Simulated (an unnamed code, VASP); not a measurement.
## One calculation of KF, two programs

File INCAR:

```
SYSTEM = KF
PREC     = Accurate       ! precision mode
ENCUT    = 520            ! plane-wave cutoff, eV
EDIFF    = 1E-7           ! SCF threshold, eV
ISMEAR   = 0              ! smearing method
SIGMA    = 0.05           ! smearing width, eV
LREAL    = .False.        ! projectors in reciprocal space
LASPH    = .True.         ! aspherical terms in the spheres
NELM     = 60             ! most SCF steps
ALGO     = Normal         ! electronic algorithm
ISIF     = 2              ! what is computed and relaxed
LWAVE    = .False.        ! write WAVECAR
LCHARG   = .True.         ! write CHGCAR
GGA      = PE             ! functional
LELF     = .True.         ! ELF
LVHAR    = .True.       
NBANDS   = 15             ! bands
```

KPOINTS

```
regular mesh
0
Gamma
  8 8 8
  0 0 0
```

The input POSCAR:

```
KF
1.0
   -0.0858416603      2.6537857962      2.6537857962
    2.6537857962     -0.0858416603      2.6537857962
    2.6537857962      2.6537857962     -0.0858416603
K F
1 1
Direct
    0.0000000000      0.0000000000      0.0000000000
    0.5000000000      0.5000000000      0.5000000000
```

Input for the unnamed code:

```yaml
crystal:
  lattice:
    - [-0.0858416603, 2.6537857962, 2.6537857962]
    - [2.6537857962, -0.0858416603, 2.6537857962]
    - [2.6537857962, 2.6537857962, -0.0858416603]
  atoms:
    - { symbol: K, position: [0.0, 0.0, 0.0] }
    - { symbol: F, position: [0.5, 0.5, 0.5] }
basis:
  ecutwfc: 520.0
kpoints:
  mp_grid: { grid: [8, 8, 8] }
hamiltonian:
  xc: pbe
scf:
  occupations: { method: gaussian, width: 0.05 }
output:
  forces: true
  stress: true
  eigenvalues: true
```

Alike in both runs: task single point; functional PBE; k mesh 8 × 8 × 8; occupations gaussian, width 0.05 eV; no spin polarisation.

|  | VASP | unnamed code |
| --- | --- | --- |
| version | VASP 6.6.1 | unnamed code |
| potentials or method | VASP PAW PBE potentials, release 64 (K_sv, F) | scalar-relativistic, plane waves, PAW |
| plane-wave cutoff (eV) | 520 | 520 |
| valence electrons in the cell | 16 | 16 |

VASP gave:

| Property | Result |
| --- | --- |
| gap on the k mesh at the Fermi level (eV) | 5.99 |
| least direct gap on the mesh (eV) | 5.99 |
| pressure (GPa) | 0.5 |
| traceless stress, the component that is largest in VASP (GPa) | 0.39 |

Problem. What did the unnamed code give for the same quantities?

Solution. gap on the k mesh at the Fermi level (eV): 6.00; least direct gap on the mesh (eV): 6.00; pressure (GPa): 0.4; traceless stress, the component that is largest in VASP (GPa): 0.39.

The functional is the same, so the differences come from potentials, cutoffs and numerics.

How long it took:

- unnamed code: 1.1 s of wall time on 1 thread of an Intel Xeon 6975P-C (Granite Rapids), started by `dft run input.yaml --threads 1 --pin off --max-ram 2048MiB --backend cpu --events-out ev --progress --plain --runs-dir out`.

Each time is that of a single run on a host shared with other jobs, which can slow it. A time includes anything else that the run computed. The unnamed code was a development build. These times show the scale of the cost.
